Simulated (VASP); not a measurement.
# C (P6_3/mmc) in VASP: notebook

The runs below take C through single point, with r2SCAN.

Everything below comes from runs of VASP 6.6.1. Logs are shortened: lines on timing, memory, paths and dates and some standing lists are left out, and cuts for length are marked.

**1. The cell of the first run**

It takes space group P6_3/mmc (No. 194, hexagonal). The conventional cell has a = 2.510 Å, b = 2.510 Å, c = 4.160 Å, α = 90.00°, β = 90.00°, γ = 120.00°. C (site symmetry 3m) has 4 C at 1.44 to 1.58 Å within 1.9 Å.

**2. Single point, r2SCAN**

POSCAR

```
C
1.0
    2.5100000000      0.0000000000      0.0000000000
   -1.2550000000      2.1737237635      0.0000000000
    0.0000000000      0.0000000000      4.1600000000
C
4
Direct
    0.3333333333      0.6666666667      0.0769230800
    0.6666666667      0.3333333333      0.5769230800
    0.6666666667      0.3333333333      0.9230769200
    0.3333333333      0.6666666667      0.4230769200
```

INCAR.step1

```
SYSTEM = C
ALGO = Normal
EDIFF = 1E-5
ENCUT = 660
GGA = PE
GGA_COMPAT = .FALSE.
ISMEAR = 0
LASPH = .TRUE.
LCHARG = .FALSE.
LREAL = .FALSE.
LWAVE = .TRUE.
NBANDS = 16
NELM = 120
PREC = Accurate
SIGMA = 0.01
```

INCAR.step2

```
SYSTEM = C
ALGO = Normal
EDIFF = 1E-6
ENCUT = 660
GGA_COMPAT = .FALSE.
ISIF = 2
ISMEAR = 0
ISTART = 1
LASPH = .TRUE.
LCHARG = .FALSE.
LMIXTAU = .TRUE.
LREAL = .FALSE.
LWAVE = .FALSE.
METAGGA = R2SCAN
NBANDS = 16
NELM = 120
PREC = Accurate
SIGMA = 0.01
```

KPOINTS

```
k-points
0
G
  12 12 8
  0 0 0
```

Potentials or basis: VASP PAW PBE potentials, release 64 (C).

Started as:

```sh
cat potpaw_PBE.64/C/POTCAR > POTCAR
cp INCAR.step1 INCAR
mpirun -np 1 vasp_std > vasp.out
cp INCAR.step2 INCAR
mpirun -np 1 vasp_std > vasp.out
```

OUTCAR:

```text
SYSTEM = C
   EDIFF = 1E-6
   ENCUT = 660
   ISIF = 2
   ISMEAR = 0
   ISTART = 1
   LASPH = .TRUE.
   LREAL = .FALSE.
   METAGGA = R2SCAN
   NELM = 120
   PREC = Accurate

 ion  position               nearest neighbor table
   1  0.333  0.667  0.077-   4 1.44   3 1.58   3 1.58   3 1.58
   2  0.667  0.333  0.577-   3 1.44   4 1.58   4 1.58   4 1.58
   3  0.667  0.333  0.923-   2 1.44   1 1.58   1 1.58   1 1.58
   4  0.333  0.667  0.423-   1 1.44   2 1.58   2 1.58   2 1.58

  LATTYP: Found a hexagonal cell.
 ALAT       =     2.5100000000
 C/A-ratio  =     1.6573705179

  Lattice vectors:

 A1 = (   2.5100000000,   0.0000000000,   0.0000000000)
 A2 = (  -1.2550000000,   2.1737237635,   0.0000000000)
 A3 = (   0.0000000000,   0.0000000000,   4.1600000000)

Analysis of symmetry for initial positions (statically):
=====================================================================
 Subroutine PRICEL returns:
 Original cell was already a primitive cell.

 Routine SETGRP: Setting up the symmetry group for a
 hexagonal supercell.

 Subroutine GETGRP returns: Found 24 space group operations
 (whereof 12 operations were pure point group operations)
 out of a pool of 24 trial point group operations.

The static configuration has the point symmetry D_3d.
 The point group associated with its full space group is D_6h.

Analysis of symmetry for dynamics (positions and initial velocities):
=====================================================================
 Subroutine PRICEL returns:
 Original cell was already a primitive cell.

 Routine SETGRP: Setting up the symmetry group for a
 hexagonal supercell.

 Subroutine GETGRP returns: Found 24 space group operations
 (whereof 12 operations were pure point group operations)
 out of a pool of 24 trial point group operations.

The dynamic configuration has the point symmetry D_3d.
 The point group associated with its full space group is D_6h.

 Subroutine INISYM returns: Found 24 space group operations
 (whereof 12 operations are pure point group operations),
 and found     1 'primitive' translations

----------------------------------------------------------------------------------------

                                     Primitive cell

  volume of cell :      22.6972

  direct lattice vectors                    reciprocal lattice vectors
     2.510000000  0.000000000  0.000000000     0.398406375  0.230020028  0.000000000
    -1.255000000  2.173723763  0.000000000     0.000000000  0.460040055  0.000000000
     0.000000000  0.000000000  4.160000000     0.000000000  0.000000000  0.240384615

  length of vectors
     2.510000000  2.510000000  4.160000000     0.460040055  0.460040055  0.240384615

  position of ions in fractional coordinates (direct lattice)
     0.333333333  0.666666667  0.076923080
     0.666666667  0.333333333  0.576923080
     0.666666667  0.333333333  0.923076920
     0.333333333  0.666666667  0.423076920

  ion indices of the primitive-cell ions
   primitive index   ion index
                 1           1
                 2           2
                 3           3
                 4           4

----------------------------------------------------------------------------------------

 KPOINTS: k-points

Automatic generation of k-mesh.
 Grid dimensions read from file:
 generate k-points for:   12   12    8

 Generating k-lattice:

  Cartesian coordinates                     Fractional coordinates (reciprocal lattice)
     0.033200531  0.019168336  0.000000000     0.083333333  0.000000000  0.000000000
     0.000000000  0.038336671  0.000000000     0.000000000  0.083333333  0.000000000
     0.000000000  0.000000000  0.030048077     0.000000000  0.000000000  0.125000000

  Length of vectors
     0.038336671  0.038336671  0.030048077

  Shift w.r.t. Gamma in fractional coordinates (k-lattice)
     0.000000000  0.000000000  0.000000000

 Subroutine IBZKPT returns following result:
 ===========================================

 Found     95 irreducible k-points:

 Following reciprocal coordinates:
            Coordinates               Weight
  0.000000  0.000000  0.000000      1.000000
  0.083333 -0.000000  0.000000      6.000000
  0.166667 -0.000000  0.000000      6.000000
  0.250000 -0.000000  0.000000      6.000000
  0.333333 -0.000000  0.000000      6.000000
  0.416667 -0.000000  0.000000      6.000000
[... 16 lines left out ...]
  0.250000 -0.000000  0.125000     12.000000
  0.333333 -0.000000  0.125000     12.000000
 [... further k-points ...]
   k-points           NKPTS =     95   k-points in BZ     NKDIM =     95   number of bands    NBANDS=     16
   number of dos      NEDOS =    301   number of ions     NIONS =      4
   total plane-waves  NPLWV =  20736
   dimension x,y,z NGX =    24 NGY =   24 NGZ =   36
   dimension x,y,z NGXF=    48 NGYF=   48 NGZF=   72
   ions per type =               4
   NGX,Y,Z   is equivalent  to a cutoff of  15.90, 15.90, 14.39 a.u.
   NGXF,Y,Z  is equivalent  to a cutoff of  31.79, 31.79, 28.77 a.u.
 SYSTEM =  C
   PREC   = accura    normal or accurate (medium, high low for compatibility)
   ISTART =      1    job   : 0-new  1-cont  2-samecut
   ICHARG =      0    charge: 1-file 2-atom 10-const
   ISPIN  =      1    spin polarized calculation?
   LNONCOLLINEAR =      F non collinear calculations
   LSORBIT =      F    spin-orbit coupling
   LASPH  =      T    aspherical Exc in radial PAW
   ENCUT  =  660.0 eV  48.51 Ry    6.96 a.u.   5.26  5.26  8.71*2*pi/ulx,y,z
   NELM   =    120;   NELMIN=  2; NELMDL=  0     # of ELM steps
   EDIFF  = 0.1E-05   stopping-criterion for ELM
   LREAL  =      F    real-space projection
   EDIFFG = 0.1E-04   stopping-criterion for IOM
   NSW    =      0    number of steps for IOM
   IBRION =     -1    ionic relax: 0-MD 1-quasi-New 2-CG
   NFREE  =      0    steps in history (QN), initial steepest desc. (CG)
   ISIF   =      2    stress and relaxation
   ISYM   =      2    0-nonsym 1-usesym 2-fastsym
   POTIM  = 0.5000    time-step for ionic-motion
   TEBEG  =    0.0;   TEEND  =   0.0 temperature during run
   PSTRESS=    0.0 pullay stress
   NELECT =      16.0000    total number of electrons
   NUPDOWN=      -1.0000    fix difference up-down
   EMIN   =  10.00;   EMAX   =-10.00  energy-range for DOS
   EFERMI =   0.00;   METHOD = LEGACY
   ISMEAR =     0;   SIGMA  =   0.01  broadening in eV -4-tet -1-fermi 0-gaus
   EFERMI_NEDOS =   21; number of points for ismear=-14 and -15
   IALGO  =     38    algorithm
   IMIX   =      4    mixing-type and parameters
     AMIX     =   0.40;   BMIX     =  1.00
     AMIX_MAG =   1.60;   BMIX_MAG =  1.00
  volume/ion in A,a.u.               =       5.67        38.29
  Fermi-wavevector in a.u.,A,eV,Ry     =   1.456994  2.753319 28.882866  2.122831
  Thomas-Fermi vector in A             =   2.573847
   LORBIT       =      0    0 simple, 1 ext, 2 COOP (PROOUT), +10 PAW based schemes
   METAGGA = R2SCAN    functional components
   LHFCALC =     F    Hartree Fock is set to
   AEXX    =    0.0000 exact exchange contribution
   IVDW    =     0    specifies the selected vdW correction
   LEPSILON=     F    determine dielectric tensor
   LRPA    =     F    only Hartree local field effects (RPA)
 non-spin polarized calculation
 Gauss-broadening in eV      SIGMA  =   0.01
  energy-cutoff  :      660.00
  volume of cell :       22.70
 maximum number of plane-waves:       885
 NGX is ok and might be reduce to    24

 number of electron      16.0000000 magnetization

 Free energy of the ion-electron system (eV)
  ---------------------------------------------------
  ext. energy  EPLUGINS =         0.00000000
  ---------------------------------------------------
  free energy    TOTEN  =       -38.63399976 eV

  energy without entropy =      -38.63399976  energy(sigma->0) =      -38.63399976

 E-fermi :  11.3569     XC(G=0): -14.2552

 val. band max:       11.1812074643   @ k =   0.0000   0.0000   0.0000
 cond. band min:      11.9766463738   @ k =   0.3333   0.3333   0.0000
 fundamental gap:      0.7954389094
 Fermi energy:        11.3569440020

 k-point     1 :       0.0000    0.0000    0.0000
  band No.  band energies     occupation
      1     -13.0192      2.00000
      2      -6.7822      2.00000
      3      -5.3470      2.00000
      4       6.9426      2.00000
      5       6.9426      2.00000
      6       7.4166      2.00000
[... 8 lines left out ...]
     15      24.0633      0.00000
     16      28.4754      0.00000

 k-point     2 :       0.0833   -0.0000    0.0000
  band No.  band energies     occupation
      1     -12.8396      2.00000
      2      -6.6139      2.00000
      3      -5.1965      2.00000
      4       6.0272      2.00000
      5       6.5761      2.00000
      6       7.2066      2.00000
[... 8 lines left out ...]
     15      24.2834      0.00000
     16      27.4796      0.00000

 k-point     3 :       0.1667   -0.0000    0.0000
  band No.  band energies     occupation
      1     -12.3037      2.00000
      2      -6.1106      2.00000
      3      -4.7619      2.00000
      4       3.9117      2.00000
      5       5.7434      2.00000
      6       6.6034      2.00000
[... 8 lines left out ...]
     15      24.9930      0.00000
     16      25.6086      0.00000

 k-point     4 :       0.2500   -0.0000    0.0000
  band No.  band energies     occupation
      1     -11.4207      2.00000
      2      -5.2791      2.00000
      3      -4.1183      2.00000
      4       1.4622      2.00000
      5       4.8434      2.00000
      6       5.6416      2.00000
[... 8 lines left out ...]
     15      25.9512      0.00000
     16      26.0172      0.00000
[... 324 lines left out ...]
 k-point    22 :       0.1667   -0.0000    0.1250
  band No.  band energies     occupation
      1     -12.1939      2.00000
      2      -7.1247      2.00000
      3      -3.5909      2.00000
      4       4.0172      2.00000
      5       5.8470      2.00000
      6       6.1827      2.00000
[... 8 lines left out ...]
     15      24.8978      0.00000
     16      25.8427      0.00000

 k-point    23 :       0.2500   -0.0000    0.1250
  band No.  band energies     occupation
      1     -11.3116      2.00000
      2      -6.3047      2.00000
      3      -2.9732      2.00000
      4       1.5966      2.00000
      5       4.9284      2.00000
      6       4.9496      2.00000
[... 8 lines left out ...]
     15      25.3203      0.00000
     16      26.1132      0.00000

 k-point    24 :       0.3333   -0.0000    0.1250
  band No.  band energies     occupation
      1     -10.1067      2.00000
      2      -5.2314      2.00000
      3      -2.6215      2.00000
      4      -0.2925      2.00000
      5       2.9192      2.00000
      6       4.2114      2.00000
[... 8 lines left out ...]
     15      25.1842      0.00000
     16      28.0620      0.00000

 [... further k-points ...]
[... 5 lines left out ...]
  --------------------------------------------------------------------------------------
  -------------------------------------------------------------------------------------
  Total       -0.3982843     -0.3982843      1.9701971      0.0000000     -0.0000000      0.0000000
  in kB      -28.1146320    -28.1146320    139.0749329      0.0000000     -0.0000000      0.0000000
  external PRESSURE =      27.6152230 kB  Pullay stress =       0.0000000 kB

 VOLUME and BASIS-vectors are now :
 -----------------------------------------------------------------------------
  energy-cutoff  :      660.00
  volume of cell :       22.70
      direct lattice vectors                 reciprocal lattice vectors
     2.510000000  0.000000000  0.000000000     0.398406375  0.230020028  0.000000000
    -1.255000000  2.173723763  0.000000000     0.000000000  0.460040055  0.000000000
     0.000000000  0.000000000  4.160000000     0.000000000  0.000000000  0.240384615

 POSITION                                       TOTAL-FORCE (eV/Angst)
 -----------------------------------------------------------------------------------
     -0.00000      1.44915      0.32000        -0.000000      0.000000     -5.307569
      1.25500      0.72457      2.40000        -0.000000     -0.000000     -5.307569
      1.25500      0.72457      3.84000         0.000000     -0.000000      5.307569
     -0.00000      1.44915      1.76000         0.000000     -0.000000      5.307569
 -----------------------------------------------------------------------------------
    total drift:                               -0.000000      0.000000     -0.000000

  FREE ENERGIE OF THE ION-ELECTRON SYSTEM (eV)
  ---------------------------------------------------
  free  energy   TOTEN  =       -38.6339997585 eV

  energy  without entropy=      -38.6339997585  energy(sigma->0) =      -38.63399976
```

Run time: 2.1 min. Hardware: 1 thread of Intel Xeon (Emerald Rapids), shared host; peak memory 0.17 GiB.

What came out:

```
Free energy            : -38.6340 eV
Pressure               : 2.8 GPa
Largest force          : 5.308 eV/Å
Band gap on the k mesh : 0.80 eV (least direct gap 3.06 eV)
```

Forces on the atoms (eV/Å):
```
C    0.000  0.000 -5.308
C    0.000  0.000 -5.308
C    0.000  0.000  5.308
C    0.000  0.000  5.308
```

Stress tensor (GPa, compression positive):
```
-2.81  0.00  0.00
 0.00 -2.81  0.00
 0.00  0.00 13.91
```

Levels at points of the mesh, in eV from the valence-band top:
| k point | band 4 | band 5 | band 6 | band 7 | band 8 | band 9 | band 10 | band 11 | band 12 | band 13 |
| --- | --- | --- | --- | --- | --- | --- | --- | --- | --- | --- |
| (0.00, 0.00, 0.00) | -4.24 | -4.24 | -3.76 | 0.00 | 0.00 | 3.06 | 3.06 | 6.68 | 7.47 | 9.22 |
| (0.50, 0.00, 0.00) | -11.91 | -11.03 | -8.59 | -7.71 | -3.34 | 3.70 | 5.37 | 5.42 | 8.24 | 12.22 |
| (0.00, 0.00, 0.50) | -9.45 | -2.74 | -2.74 | -2.74 | -2.74 | 6.38 | 6.38 | 6.38 | 6.38 | 7.54 |
| (0.50, 0.00, 0.50) | -14.60 | -7.07 | -7.07 | -6.05 | -6.05 | 4.52 | 4.52 | 6.71 | 6.71 | 10.67 |

Caveat: the stress differs along the axes, from -3 to 14 GPa; the PAW data sets were made with another functional, which shifts forces and pressure a little.

**3. Single point, r2SCAN**

POSCAR

```
C
1.0
    2.5100000000      0.0000000000      0.0000000000
   -1.2550000000      2.1737237635      0.0000000000
    0.0000000000      0.0000000000      4.1600000000
C
4
Direct
    0.3333333333      0.6666666667      0.0588942300
    0.6666666667      0.3333333333      0.5588942300
    0.6666666667      0.3333333333      0.9411057700
    0.3333333333      0.6666666667      0.4411057700
```

INCAR.step1

```
ALGO = Normal
EDIFF = 1E-5
ENCUT = 660
GGA = PE
GGA_COMPAT = F
ISMEAR = 0
LASPH = T
LCHARG = F
LREAL = F
LWAVE = T
NBANDS = 16
NELM = 120
PREC = Accurate
SIGMA = 0.01
```

INCAR.step2

```
ALGO = Normal
EDIFF = 1E-6
ENCUT = 660
GGA_COMPAT = F
ISIF = 2
ISMEAR = 0
ISTART = 1
LASPH = T
LCHARG = F
LMIXTAU = T
LREAL = F
LWAVE = F
METAGGA = R2SCAN
NBANDS = 16
NELM = 120
PREC = Accurate
SIGMA = 0.01
```

KPOINTS

```
k-points
0
Gamma
  12 12 8
```

Potentials or basis: VASP PAW PBE potentials, release 64 (C).

Started as:

```sh
cat potpaw_PBE.64/C/POTCAR > POTCAR
cp INCAR.step1 INCAR
mpirun -np 1 vasp_std > vasp.out
cp INCAR.step2 INCAR
mpirun -np 1 vasp_std > vasp.out
```

It took 3.3 min on 1 thread of Intel Xeon 8481C, shared host; peak memory 0.17 GiB.

The run converged. Its results:

```
Free energy            : -39.1895 eV
Pressure               : -0.5 GPa
Largest force          : 1.142 eV/Å
Band gap on the k mesh : 3.91 eV (least direct gap 5.10 eV)
```

Forces in eV/Å, atoms in the order of the input:
```
C    0.000  0.000  1.142
C    0.000  0.000  1.142
C    0.000  0.000 -1.142
C    0.000  0.000 -1.142
```

Stress tensor (GPa, compression positive):
```
-2.83  0.00  0.00
 0.00 -2.83  0.00
 0.00  0.00  4.01
```

Levels at points of the mesh, in eV from the valence-band top:
```
           k point  band 4  band 5  band 6  band 7  band 8  band 9  band 10  band 11  band 12  band 13
(0.00, 0.00, 0.00)   -3.50   -3.50   -0.37   -0.37    0.00    5.10     5.24     5.24     8.14     9.83
(0.50, 0.00, 0.00)  -10.85   -9.60   -7.05   -6.01   -3.69    4.49     8.48     9.01     9.15    11.04
(0.00, 0.00, 0.50)   -7.30   -2.22   -2.22   -2.22   -2.22    7.50     7.50     7.50     7.50     7.73
(0.50, 0.00, 0.50)  -13.85   -5.65   -5.65   -4.93   -4.93    5.94     5.94     6.66     6.66    13.50
```

Caveat: the stress differs along the axes, from -3 to 4 GPa; the PAW data sets were made with another functional, which shifts forces and pressure a little.

**4. Single point, r2SCAN**

POSCAR

```
C
1.0
    2.5100000000      0.0000000000      0.0000000000
   -1.2550000000      2.1737237635      0.0000000000
    0.0000000000      0.0000000000      4.1600000000
C
4
Direct
    0.3333333333      0.6666666667      0.0625000000
    0.6666666667      0.3333333333      0.5625000000
    0.6666666667      0.3333333333      0.9375000000
    0.3333333333      0.6666666667      0.4375000000
```

INCAR.step1

```
SYSTEM = C
PREC = Accurate
ENCUT = 660
ISMEAR = 0
SIGMA = 0.01
LREAL = .False.
LASPH = .True.
NELM = 120
NBANDS = 16
GGA = PE
ALGO = Normal
EDIFF = 1E-5
LWAVE = .True.
LCHARG = .False.
GGA_COMPAT = .False.
```

INCAR.step2

```
SYSTEM = C
PREC = Accurate
ENCUT = 660
EDIFF = 1E-6
ISMEAR = 0
SIGMA = 0.01
LREAL = .False.
LASPH = .True.
NELM = 120
ALGO = Normal
ISIF = 2
LWAVE = .False.
LCHARG = .False.
METAGGA = R2SCAN
LMIXTAU = .True.
NBANDS = 16
ISTART = 1
GGA_COMPAT = .False.
```

KPOINTS

```
regular mesh
0
Gamma
  12 12 8
  0 0 0
```

Started as:

```sh
cat potpaw_PBE.64/C/POTCAR > POTCAR
cp INCAR.step1 INCAR
mpirun -np 1 vasp_std > vasp.out
cp INCAR.step2 INCAR
mpirun -np 1 vasp_std > vasp.out
```

It took 1.8 min on 1 thread of Intel Xeon (Emerald Rapids), shared host; peak memory 0.18 GiB.

The run converged. Its results:

```
Free energy            : -39.2267 eV
Pressure               : -1.3 GPa
Largest force          : 0.077 eV/Å
Band gap on the k mesh : 3.62 eV (least direct gap 5.16 eV)
```

Forces on the atoms (eV/Å):
```
C    0.000  0.000  0.077
C    0.000  0.000  0.077
C    0.000  0.000 -0.077
C    0.000  0.000 -0.077
```

Stress tensor (GPa, compression positive):
```
-3.41  0.00  0.00
 0.00 -3.41  0.00
 0.00  0.00  3.00
```

Levels at points of the mesh, in eV from the valence-band top:
```
           k point  band 4  band 5  band 6  band 7  band 8  band 9  band 10  band 11  band 12  band 13
(0.00, 0.00, 0.00)   -3.31   -3.31   -0.45    0.00    0.00    5.15     5.15     5.69     8.30    10.01
(0.50, 0.00, 0.00)  -10.59   -9.74   -6.85   -6.20   -3.32    4.65     8.63     8.71     8.82    11.47
(0.00, 0.00, 0.50)   -7.39   -1.99   -1.99   -1.99   -1.99    7.59     7.59     7.59     7.59     7.97
(0.50, 0.00, 0.50)  -13.68   -5.41   -5.41   -5.06   -5.06    6.14     6.14     6.90     6.90    13.22
```

Caveat: the stress differs along the axes, from -3 to 3 GPa; the PAW data sets were made with another functional, which shifts forces and pressure a little.

**5. Summary**

| cell | gap on the mesh (eV) | pressure (GPa) | largest force (eV/Å) |
| --- | --- | --- | --- |
| as given, atomic positions A | 0.80 | 2.8 | 5.31 |
| as given, atomic positions B | 3.91 | -0.5 | 1.14 |
| as given, atomic positions C | 3.62 | -1.3 | 0.08 |

Alike in all rows: task single point; level r2SCAN; potentials or basis VASP PAW PBE potentials, release 64 (C); no spin polarisation; k mesh 12 × 12 × 8; cutoff (eV) 660; smearing gaussian 0.01 eV.

Caveats: the PAW data sets were made with another functional, which shifts forces and pressure a little; the stress differs along the axes, from -3 to 14 GPa (at least some runs); the stress differs along the axes, from -3 to 4 GPa (at least some runs); the stress differs along the axes, from -3 to 3 GPa (at least some runs).

Absolute energies hang on the potentials; compare differences alone.
